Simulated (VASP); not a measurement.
# TiH2 (I4/mmm) in VASP: further runs

Runs on TiH2. Level: PBEsol. Tasks: single point.

Everything below comes from runs of VASP 6.6.1. Logs are shortened: lines on timing, memory, paths and dates and some standing lists are left out, and cuts for length are marked.

## Step 1: The cell of the first run

It takes space group I4/mmm (No. 139, tetragonal). The conventional cell has a = 3.199 Å, b = 3.199 Å, c = 4.203 Å, α = 90.00°, β = 90.00°, γ = 90.00°. Ti (site symmetry 4/mmm) has 8 H at 1.91 Å within 2.5 Å. H (site symmetry -4m2) has 4 Ti at 1.91 Å and 6 H at 2.10 to 2.26 Å within 2.5 Å.

## Step 2: Single point, PBEsol (7.17 Å³/atom)

Input file INCAR:

```
SYSTEM = TiH2
PREC = Accurate
ENCUT = 520
EDIFF = 1E-6
ISMEAR = 0
SIGMA = 0.1
LREAL = .FALSE.
LASPH = .TRUE.
NELM = 100
ALGO = Normal
ISIF = 2
LWAVE = .FALSE.
LCHARG = .TRUE.
GGA = PS
LELF = .TRUE.
LVHAR = .TRUE.
NBANDS = 14
```

Input file KPOINTS:

```
regular mesh
0
G
  18 18 18
  0 0 0
```

Input file POSCAR:

```
TiH2
1.0
   -1.5994807233      1.5994807233      2.1014716524
    1.5994807233     -1.5994807233      2.1014716524
    1.5994807233      1.5994807233     -2.1014716524
Ti H
1 2
Direct
    0.0000000000      0.0000000000      0.0000000000
    0.7500000000      0.2500000000      0.5000000000
    0.2500000000      0.7500000000      0.5000000000
```

Potentials or basis: VASP PAW PBE potentials, release 64 (Ti_sv, H).

Run with:

```
$ cat potpaw_PBE.64/Ti_sv/POTCAR potpaw_PBE.64/H/POTCAR > POTCAR
$ mpirun -np 1 vasp_std > vasp.out
```

OUTCAR:

```text
SYSTEM = TiH2
   PREC = Accurate
   ENCUT = 520
   EDIFF = 1E-6
   ISMEAR = 0
   LREAL = .FALSE.
   LASPH = .TRUE.
   NELM = 100
   ISIF = 2
   GGA = PS

 ion  position               nearest neighbor table
   1  0.000  0.000  0.000-
   2  0.750  0.250  0.500-
   3  0.250  0.750  0.500-

  LATTYP: Found a body centered tetragonal cell.
 ALAT       =     3.1989614466
 C/A-ratio  =     1.3138461888

  Lattice vectors:

 A1 = (  -1.5994807233,   1.5994807233,   2.1014716524)
 A2 = (   1.5994807233,  -1.5994807233,   2.1014716524)
 A3 = (   1.5994807233,   1.5994807233,  -2.1014716524)

Analysis of symmetry for initial positions (statically):
=====================================================================
 Subroutine PRICEL returns:
 Original cell was already a primitive cell.

 Routine SETGRP: Setting up the symmetry group for a
 body centered tetragonal supercell.

 Subroutine GETGRP returns: Found 16 space group operations
 (whereof 16 operations were pure point group operations)
 out of a pool of 16 trial point group operations.

The static configuration has the point symmetry D_4h.

Analysis of symmetry for dynamics (positions and initial velocities):
=====================================================================
 Subroutine PRICEL returns:
 Original cell was already a primitive cell.

 Routine SETGRP: Setting up the symmetry group for a
 body centered tetragonal supercell.

 Subroutine GETGRP returns: Found 16 space group operations
 (whereof 16 operations were pure point group operations)
 out of a pool of 16 trial point group operations.

The dynamic configuration has the point symmetry D_4h.

 Subroutine INISYM returns: Found 16 space group operations
 (whereof 16 operations are pure point group operations),
 and found     1 'primitive' translations

----------------------------------------------------------------------------------------

                                     Primitive cell

  volume of cell :      21.5051

  direct lattice vectors                    reciprocal lattice vectors
    -1.599480723  1.599480723  2.101471652     0.000000000  0.312601454  0.237928501
     1.599480723 -1.599480723  2.101471652     0.312601454  0.000000000  0.237928501
     1.599480723  1.599480723 -2.101471652     0.312601454  0.312601454  0.000000000

  length of vectors
     3.087533040  3.087533040  3.087533040     0.392848114  0.392848114  0.442085216

  position of ions in fractional coordinates (direct lattice)
     0.000000000  0.000000000  0.000000000
     0.750000000  0.250000000  0.500000000
     0.250000000  0.750000000  0.500000000

  ion indices of the primitive-cell ions
   primitive index   ion index
                 1           1
                 2           2
                 3           3

----------------------------------------------------------------------------------------

 KPOINTS: regular mesh

Automatic generation of k-mesh.
 Grid dimensions read from file:
 generate k-points for:   18   18   18

 Generating k-lattice:

  Cartesian coordinates                     Fractional coordinates (reciprocal lattice)
     0.000000000  0.017366747  0.013218250     0.055555556  0.000000000 -0.000000000
     0.017366747  0.000000000  0.013218250     0.000000000  0.055555556 -0.000000000
     0.017366747  0.017366747  0.000000000     0.000000000  0.000000000  0.055555556

  Length of vectors
     0.021824895  0.021824895  0.024560290

  Shift w.r.t. Gamma in fractional coordinates (k-lattice)
     0.000000000  0.000000000  0.000000000

 Subroutine IBZKPT returns following result:
 ===========================================

 Found    480 irreducible k-points:

 Following reciprocal coordinates:
            Coordinates               Weight
  0.000000  0.000000  0.000000      1.000000
  0.055556  0.000000 -0.000000      8.000000
  0.111111  0.000000 -0.000000      8.000000
  0.166667 -0.000000  0.000000      8.000000
  0.222222 -0.000000  0.000000      8.000000
  0.277778 -0.000000  0.000000      8.000000
[... 16 lines left out ...]
 -0.277778  0.055556 -0.000000     16.000000
 -0.222222  0.055556 -0.000000     16.000000
 [... further k-points ...]
   k-points           NKPTS =    480   k-points in BZ     NKDIM =    480   number of bands    NBANDS=     14
   number of dos      NEDOS =    301   number of ions     NIONS =      3
   total plane-waves  NPLWV =  13824
   dimension x,y,z NGX =    24 NGY =   24 NGZ =   24
   dimension x,y,z NGXF=    48 NGYF=   48 NGZF=   48
   ions per type =               1   2
   NGX,Y,Z   is equivalent  to a cutoff of  12.92, 12.92, 12.92 a.u.
   NGXF,Y,Z  is equivalent  to a cutoff of  25.85, 25.85, 25.85 a.u.
 SYSTEM =  TiH2
   PREC   = accura    normal or accurate (medium, high low for compatibility)
   ISTART =      0    job   : 0-new  1-cont  2-samecut
   ICHARG =      2    charge: 1-file 2-atom 10-const
   ISPIN  =      1    spin polarized calculation?
   LNONCOLLINEAR =      F non collinear calculations
   LSORBIT =      F    spin-orbit coupling
   LASPH  =      T    aspherical Exc in radial PAW
   ENCUT  =  520.0 eV  38.22 Ry    6.18 a.u.   5.74  5.74  5.74*2*pi/ulx,y,z
   NELM   =    100;   NELMIN=  2; NELMDL= -5     # of ELM steps
   EDIFF  = 0.1E-05   stopping-criterion for ELM
   LREAL  =      F    real-space projection
   EDIFFG = 0.1E-04   stopping-criterion for IOM
   NSW    =      0    number of steps for IOM
   IBRION =     -1    ionic relax: 0-MD 1-quasi-New 2-CG
   NFREE  =      0    steps in history (QN), initial steepest desc. (CG)
   ISIF   =      2    stress and relaxation
   ISYM   =      2    0-nonsym 1-usesym 2-fastsym
   POTIM  = 0.5000    time-step for ionic-motion
   TEBEG  =    0.0;   TEEND  =   0.0 temperature during run
   PSTRESS=    0.0 pullay stress
   NELECT =      14.0000    total number of electrons
   NUPDOWN=      -1.0000    fix difference up-down
   EMIN   =  10.00;   EMAX   =-10.00  energy-range for DOS
   EFERMI =   0.00;   METHOD = LEGACY
   ISMEAR =     0;   SIGMA  =   0.10  broadening in eV -4-tet -1-fermi 0-gaus
   EFERMI_NEDOS =   21; number of points for ismear=-14 and -15
   IALGO  =     38    algorithm
   IMIX   =      4    mixing-type and parameters
     AMIX     =   0.40;   BMIX     =  1.00
     AMIX_MAG =   1.60;   BMIX_MAG =  1.00
  volume/ion in A,a.u.               =       7.17        48.37
  Fermi-wavevector in a.u.,A,eV,Ry     =   1.418852  2.681241 27.390433  2.013140
  Thomas-Fermi vector in A             =   2.539934
   LORBIT       =      0    0 simple, 1 ext, 2 COOP (PROOUT), +10 PAW based schemes
   GGA     = PS    functional components
   LHFCALC =     F    Hartree Fock is set to
   AEXX    =    0.0000 exact exchange contribution
   IVDW    =     0    specifies the selected vdW correction
   LEPSILON=     F    determine dielectric tensor
   LRPA    =     F    only Hartree local field effects (RPA)
 non-spin polarized calculation
 Gauss-broadening in eV      SIGMA  =   0.10
  energy-cutoff  :      520.00
  volume of cell :       21.51
 maximum number of plane-waves:       593
   NGX = 11   NGY = 11   NGZ = 11

 number of electron      13.9999997 magnetization

 Free energy of the ion-electron system (eV)
  ---------------------------------------------------
  ext. energy  EPLUGINS =         0.00000000
  ---------------------------------------------------
  free energy    TOTEN  =       -16.63654905 eV

  energy without entropy =      -16.63082059  energy(sigma->0) =      -16.63368482

 E-fermi :   7.7108     XC(G=0): -11.7478

 val. band max:        7.7092167336   @ k =  -0.2222   0.1111  -0.0000
 cond. band min:       7.7128102312   @ k =  -0.1111   0.2222   0.0556
 fundamental gap:      0.0035934976
 Fermi energy:         7.7107766300

 k-point     1 :       0.0000    0.0000    0.0000
  band No.  band energies     occupation
      1     -49.2706      2.00000
      2     -25.4499      2.00000
      3     -25.4499      2.00000
      4     -25.4248      2.00000
      5      -2.8221      2.00000
      6       7.3364      2.00000
      7       7.3364      2.00000
      8       7.6856      1.27781
      9       8.4785      0.00000
     10       8.9516      0.00000
     11       9.4656      0.00000
     12      22.0846      0.00000
     13      23.1987      0.00000
     14      23.1987      0.00000

 k-point     2 :       0.0556    0.0000   -0.0000
  band No.  band energies     occupation
      1     -49.2687      2.00000
      2     -25.4593      2.00000
      3     -25.4520      2.00000
      4     -25.4292      2.00000
      5      -2.7445      2.00000
      6       6.8043      2.00000
      7       7.3671      2.00000
      8       7.6046      1.86687
      9       8.9372      0.00000
     10       9.1762      0.00000
     11       9.4405      0.00000
     12      21.2705      0.00000
     13      23.2343      0.00000
     14      23.5380      0.00000

 k-point     3 :       0.1111    0.0000   -0.0000
  band No.  band energies     occupation
      1     -49.2635      2.00000
      2     -25.4929      2.00000
      3     -25.4581      2.00000
      4     -25.4356      2.00000
      5      -2.5165      2.00000
      6       5.9227      2.00000
      7       7.4458      1.99982
      8       7.6817      1.31868
      9       8.9105      0.00000
     10       9.3750      0.00000
     11      10.2142      0.00000
     12      20.0317      0.00000
     13      23.2877      0.00000
     14      23.3188      0.00000
[... 324 lines left out ...]
 k-point    23 :      -0.2778    0.0556   -0.0000
  band No.  band energies     occupation
      1     -49.2377      2.00000
      2     -25.6633      2.00000
      3     -25.4885      2.00000
      4     -25.4575      2.00000
      5      -1.2781      2.00000
      6       3.9187      2.00000
      7       7.5599      1.96708
      8       7.9762      0.00017
      9       8.9907      0.00000
     10       9.4578      0.00000
     11      12.6287      0.00000
     12      17.0271      0.00000
     13      20.3896      0.00000
     14      22.1995      0.00000

 k-point    24 :      -0.2222    0.0556   -0.0000
  band No.  band energies     occupation
      1     -49.2481      2.00000
      2     -25.5945      2.00000
      3     -25.4761      2.00000
      4     -25.4505      2.00000
      5      -1.8003      2.00000
      6       4.5380      2.00000
      7       7.6052      1.86451
      8       7.9255      0.00239
      9       8.8075      0.00000
     10       9.3834      0.00000
     11      11.9243      0.00000
     12      18.0657      0.00000
     13      21.1801      0.00000
     14      22.5876      0.00000

 [... further k-points ...]

------------------------ aborting loop because EDIFF is reached ----------------------------------------

  FORCE on cell =-STRESS in cart. coord.  units (eV):
  Direction    XX          YY          ZZ          XY          YZ          ZX
  --------------------------------------------------------------------------------------
  -------------------------------------------------------------------------------------
  Total       -0.5555312     -0.5555312     -0.5540910      0.0000000     -0.0000000     -0.0000000
  in kB      -41.3882884    -41.3882884    -41.2809921      0.0000000     -0.0000000     -0.0000000
  external PRESSURE =     -41.3525229 kB  Pullay stress =       0.0000000 kB

 VOLUME and BASIS-vectors are now :
 -----------------------------------------------------------------------------
  energy-cutoff  :      520.00
  volume of cell :       21.51
      direct lattice vectors                 reciprocal lattice vectors
    -1.599480723  1.599480723  2.101471652     0.000000000  0.312601454  0.237928501
     1.599480723 -1.599480723  2.101471652     0.312601454  0.000000000  0.237928501
     1.599480723  1.599480723 -2.101471652     0.312601454  0.312601454  0.000000000

 POSITION                                       TOTAL-FORCE (eV/Angst)
 -----------------------------------------------------------------------------------
      0.00000      0.00000      0.00000         0.000000      0.000000      0.000000
      0.00000      1.59948      1.05074        -0.000000      0.000000      0.000000
      1.59948      0.00000      1.05074        -0.000000     -0.000000     -0.000000
 -----------------------------------------------------------------------------------
    total drift:                                0.000000      0.000000      0.000000

  FREE ENERGIE OF THE ION-ELECTRON SYSTEM (eV)
  ---------------------------------------------------
  free  energy   TOTEN  =       -16.6365490549 eV

  energy  without entropy=      -16.6308205881  energy(sigma->0) =      -16.63368482
```

Wall time 52 s (1 thread of Intel Xeon Platinum 8559C (Emerald Rapids), shared host); peak memory 0.25 GiB.

Results:

```yaml
Free_energy: -16.6365 eV
Pressure: -4.1 GPa
Band_gap_on_the_k_mesh: zero (bands 7 and 8 overlap by 0.68 eV)
```

Caveat: the cell stands under tension; the PAW data sets were made with another functional, which shifts forces and pressure a little.

## Step 3: Single point, PBEsol

This run uses another cell than the first one, of 7.25 Å³/atom.

Input file INCAR:

```
SYSTEM = TiH2
PREC = Accurate ; ENCUT = 520
EDIFF = 1E-7 ; ISMEAR = 0
SIGMA = 0.1 ; LREAL = .FALSE.
LASPH = .TRUE. ; NELM = 60
ALGO = Normal ; ISIF = 2
LWAVE = .FALSE. ; LCHARG = .TRUE.
GGA = PS ; LELF = .TRUE.
LVHAR = .TRUE. ; NBANDS = 14
```

Input file KPOINTS:

```
Automatic mesh
0
G
  18 18 18
  0 0 0
```

Input file POSCAR:

```
TiH2
1.0
   -1.5965000000      1.5965000000      2.1335000000
    1.5965000000     -1.5965000000      2.1335000000
    1.5965000000      1.5965000000     -2.1335000000
Ti H
1 2
Direct
    0.0000000000      0.0000000000      0.0000000000
    0.7500000000      0.2500000000      0.5000000000
    0.2500000000      0.7500000000      0.5000000000
```

Potentials or basis: VASP PAW PBE potentials, release 64 (Ti_sv, H).

Run with:

```
$ cat potpaw_PBE.64/Ti_sv/POTCAR potpaw_PBE.64/H/POTCAR > POTCAR
$ mpirun -np 1 vasp_std > vasp.out
```

OUTCAR:

```text
SYSTEM = TiH2
   PREC = Accurate
   ENCUT = 520
   EDIFF = 1E-7
   ISMEAR = 0
   LREAL = .FALSE.
   LASPH = .TRUE.
   NELM = 60
   ISIF = 2
   GGA = PS

 ion  position               nearest neighbor table
   1  0.000  0.000  0.000-
   2  0.750  0.250  0.500-
   3  0.250  0.750  0.500-

  LATTYP: Found a body centered tetragonal cell.
 ALAT       =     3.1930000000
 C/A-ratio  =     1.3363607892

  Lattice vectors:

 A1 = (  -1.5965000000,   1.5965000000,   2.1335000000)
 A2 = (   1.5965000000,  -1.5965000000,   2.1335000000)
 A3 = (   1.5965000000,   1.5965000000,  -2.1335000000)

Analysis of symmetry for initial positions (statically):
=====================================================================
 Subroutine PRICEL returns:
 Original cell was already a primitive cell.

 Routine SETGRP: Setting up the symmetry group for a
 body centered tetragonal supercell.

 Subroutine GETGRP returns: Found 16 space group operations
 (whereof 16 operations were pure point group operations)
 out of a pool of 16 trial point group operations.

[... 179 lines left out ...]
      7       7.2436      2.00000
      8       7.5116      1.76149
      9       8.3219      0.00000
     10       8.8855      0.00000
     11       9.2869      0.00000
     12      21.8850      0.00000
     13      23.1062      0.00000
     14      23.1062      0.00000
[... 377 lines left out ...]
      1     -49.3801      2.00000
      2     -25.7259      2.00000
      3     -25.6104      2.00000
      4     -25.5895      2.00000
      5      -1.8575      2.00000
      6       4.4251      2.00000
      7       7.5224      1.69543
      8       7.7684      0.01415
      9       8.7083      0.00000
     10       9.2351      0.00000
     11      11.7576      0.00000
     12      17.8745      0.00000
     13      20.9971      0.00000
     14      22.2948      0.00000

 [... further k-points ...]

------------------------ aborting loop because EDIFF is reached ----------------------------------------

  FORCE on cell =-STRESS in cart. coord.  units (eV):
  Direction    XX          YY          ZZ          XY          YZ          ZX
  --------------------------------------------------------------------------------------
  -------------------------------------------------------------------------------------
  Total       -0.7253152     -0.7253152     -0.7984286      0.0000000      0.0000000      0.0000000
  in kB      -53.4252888    -53.4252888    -58.8106769      0.0000000      0.0000000      0.0000000
  external PRESSURE =     -55.2204182 kB  Pullay stress =       0.0000000 kB

 VOLUME and BASIS-vectors are now :
 -----------------------------------------------------------------------------
  energy-cutoff  :      520.00
  volume of cell :       21.75
      direct lattice vectors                 reciprocal lattice vectors
    -1.596500000  1.596500000  2.133500000     0.000000000  0.313185092  0.234356691
     1.596500000 -1.596500000  2.133500000     0.313185092  0.000000000  0.234356691
     1.596500000  1.596500000 -2.133500000     0.313185092  0.313185092  0.000000000

 POSITION                                       TOTAL-FORCE (eV/Angst)
 -----------------------------------------------------------------------------------
      0.00000      0.00000      0.00000         0.000000     -0.000000      0.000000
     -0.00000      1.59650      1.06675         0.000000      0.000000      0.000000
      1.59650     -0.00000      1.06675        -0.000000     -0.000000     -0.000000
 -----------------------------------------------------------------------------------
    total drift:                                0.000000      0.000000      0.000000

  FREE ENERGIE OF THE ION-ELECTRON SYSTEM (eV)
  ---------------------------------------------------
  free  energy   TOTEN  =       -16.6289872014 eV

  energy  without entropy=      -16.6220554924  energy(sigma->0) =      -16.62552135
```

stdout:

```text
POSCAR found type information on POSCAR TiH
 POSCAR found :  2 types and       3 ions
 scaLAPACK will be used
 -----------------------------------------------------------------------------
|                                                                             |
|                                                                             |
|     You enforced a specific xc type in the INCAR file but a different       |
|     I HOPE YOU KNOW WHAT YOU ARE DOING!                                     |
|                                                                             |
 -----------------------------------------------------------------------------

 LDA part: xc-table for (Slater+PW92), standard interpolation
 POSCAR, INCAR and KPOINTS ok, starting setup
 FFT: planning ... GRIDC
 FFT: planning ... GRID_SOFT
 FFT: planning ... GRID
 WAVECAR not read
 entering main loop
```

Wall time 58 s (1 thread of Intel Xeon Platinum 8559C (Emerald Rapids), shared host); peak memory 0.25 GiB.

What came out:

* Free energy: -16.6290 eV
* Pressure: -5.5 GPa
* Band gap on the k mesh: zero (bands 7 and 8 overlap by 0.69 eV)

Stress tensor (GPa, compression positive):
```
-5.34  0.00  0.00
 0.00 -5.34  0.00
 0.00  0.00 -5.88
```

Levels at points of the mesh, in eV from the Fermi level:
```csv
k point,band 3,band 4,band 5,band 6,band 7,band 8,band 9,band 10,band 11,band 12
"(0.00, 0.00, 0.00)",-33.18,-33.16,-10.47,-0.35,-0.35,-0.08,0.73,1.29,1.69,14.29
"(0.50, 0.00, 0.00)",-33.24,-33.20,-7.22,-5.09,-0.37,0.07,2.19,2.39,4.77,6.90
"(0.50, 0.50, 0.00)",-33.30,-33.28,-5.67,-5.38,-3.03,2.24,2.38,2.55,6.80,7.63
"(0.50, 0.50, 0.50)",-33.34,-33.34,-6.18,-4.60,-2.95,2.39,2.43,2.43,7.05,7.05
```

Caveat: the cell stands under tension; the PAW data sets were made with another functional, which shifts forces and pressure a little.

(Continued in part 2 of 2.)
